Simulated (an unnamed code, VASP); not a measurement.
## One calculation of CdSe, two programs

The input INCAR:

```
  PREC = Accurate
  ENCUT = 450
  EDIFF = 1E-7
  ISMEAR = 0
  SIGMA = 0.02
  LREAL = F
  LASPH = T
  NELM = 120
  ALGO = Normal
  ISIF = 2
  LWAVE = F
  LCHARG = F
  GGA = PS
  IBRION = 2
  NSW = 60
  EDIFFG = -0.002
  GGA_COMPAT = F
  NELMIN = 4
```

Contents of KPOINTS:

```
regular mesh
0
Gamma
  8 8 8
```

Contents of POSCAR:

```
CdSe
1.0
    0.0278161420      3.0384785667      3.0106624247
    3.0384785667      0.0278161420      3.0106624247
    3.0662947087      3.0662947087      0.0000000000
Cd Se
1 1
Direct
    0.0017663207      0.0017663207     -0.0017663207
    0.2482336793      0.2482336793      0.2517663207
```

Input for the unnamed code:

```yaml
crystal:
  lattice:
    - [0.027816142, 3.0384785667, 3.0106624247]
    - [3.0384785667, 0.027816142, 3.0106624247]
    - [3.0662947087, 3.0662947087, 0.0]
  atoms:
    - { symbol: Cd, position: [0.0017663207, 0.0017663207, -0.0017663207] }
    - { symbol: Se, position: [0.2482336793, 0.2482336793, 0.2517663207] }
basis:
  ecutwfc: 420
kpoints:
  mp_grid: { grid: [8, 8, 8] }
hamiltonian:
  xc: pbesol
  pseudopotentials: { kind: paw, paw: { folder: soft_1 } }
scf:
  occupations: { method: gaussian, width: 0.02 }
output:
  forces: true
  stress: true
  eigenvalues: true
relax:
  adjacent_minimum: "off"
  f_tol: 0.002
  max_steps: 40
```

Change from the starting cell: strained cell.

Alike in both runs: task relaxation of the atoms; functional PBEsol; k mesh 8 × 8 × 8; occupations gaussian, width 0.02 eV; no spin polarisation.

|  | VASP | unnamed code |
| --- | --- | --- |
| version | VASP 6.6.1 | unnamed code |
| potentials or method | VASP PAW PBE potentials, release 64 (Cd, Se) | scalar-relativistic, plane waves, PAW |
| plane-wave cutoff (eV) | 450 | 420 |
| valence electrons in the cell | 18 | 36 |

|  | VASP | unnamed code | unnamed code less VASP |
| --- | --- | --- | --- |
| gap on the k mesh at the Fermi level, each at its own relaxed structure (eV) | 0.47 | 0.47 | -0.002 |

VASP's potentials were made for PBE, not for PBEsol, and the unnamed code warns of the same on its side. VASP's potentials hold 18 valence electrons a cell and the unnamed code's 36, so a difference there can come from the potentials and not from the codes. The unnamed code's warnings: stress scf threshold loose.

Cost of the runs:

|  | unnamed code | VASP |
| --- | --- | --- |
| wall time | 34 s | not given |
| run on | 3 threads | 1 core |
| processor | Intel Xeon at 2.6 GHz (Ice Lake) | Intel Xeon 8259CL |
| launch command | `dft run input.yaml --threads 3 --pin off --max-ram 6144MiB --backend cpu --events-out ev --progress --plain --runs-dir out` | `mpirun -np 1 vasp_std > vasp.out` |

Each run was timed once on a shared host, so it is rough. The unnamed code's time covers its whole relaxation, of 3 steps. The unnamed code was a development build. These times show the scale of the cost.
